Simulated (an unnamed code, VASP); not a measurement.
**One calculation of GaSb, two programs**

File INCAR:

```
SYSTEM = GaSb
  PREC = Accurate
  ENCUT = 520
  EDIFF = 1E-7
  ISMEAR = 0
  SIGMA = 0.05
  LREAL = .FALSE.
  LASPH = .TRUE.
  NELM = 100
  ALGO = Normal
  ISIF = 2
  LWAVE = .FALSE.
  LCHARG = .TRUE.
  GGA = PS
  LELF = .TRUE.
  LVHAR = .TRUE.
  NBANDS = 16
```

Contents of KPOINTS:

```
regular mesh
0
G
  10 10 10
  0 0 0
```

POSCAR

```
GaSb
1.0
    0.0000000000      3.0557657297      3.0557657297
    3.0557657297      0.0000000000      3.0557657297
    3.0557657297      3.0557657297      0.0000000000
Ga Sb
1 1
Direct
    0.0130900087     -0.0130900087      0.0130900087
    0.7500000000      0.7500000000      0.7500000000
```

Input for the unnamed code:

```yaml
crystal:
  lattice:
    - [0.0, 3.0557657297, 3.0557657297]
    - [3.0557657297, 0.0, 3.0557657297]
    - [3.0557657297, 3.0557657297, 0.0]
  atoms:
    - { symbol: Ga, position: [0.0130900087, -0.0130900087, 0.0130900087] }
    - { symbol: Sb, position: [0.75, 0.75, 0.75] }
basis:
  ecutwfc: 420
  ecutrho_ratio: 4
kpoints:
  mp_grid: { grid: [10, 10, 10] }
hamiltonian:
  xc: pbesol
scf:
  occupations: { method: gaussian, width: 0.05 }
output:
  forces: true
  stress: true
  eigenvalues: true
```

Alike in both runs: task single point; functional PBEsol; k mesh 10 × 10 × 10; occupations gaussian, width 0.05 eV; no spin polarisation.

```csv
,VASP,unnamed code
version,VASP 6.6.1,unnamed code
potentials or method,"VASP PAW PBE potentials, release 64 (Ga_d, Sb), cutoff 520 eV","scalar-relativistic, plane waves, PAW"
valence electrons in the cell,18,28
```

```tsv
	VASP	unnamed code	unnamed code less VASP
pressure (GPa)	0.2	0.1	-0.10
traceless stress, the component that is largest in VASP (GPa)	-1.62	-1.60	+0.022
rms of the force components (eV/Å)	0.367	0.362	-0.0044
```

VASP's potentials were made for PBE, not for PBEsol. Atom by atom the forces differ by 0.004 eV/Å (rms over components). The functional is the same, so the differences come from potentials, cutoffs and numerics. VASP's potentials hold 18 valence electrons a cell and the unnamed code's 28, so a difference there can come from the potentials and not from the codes.

Neither program's run includes spin-orbit coupling.
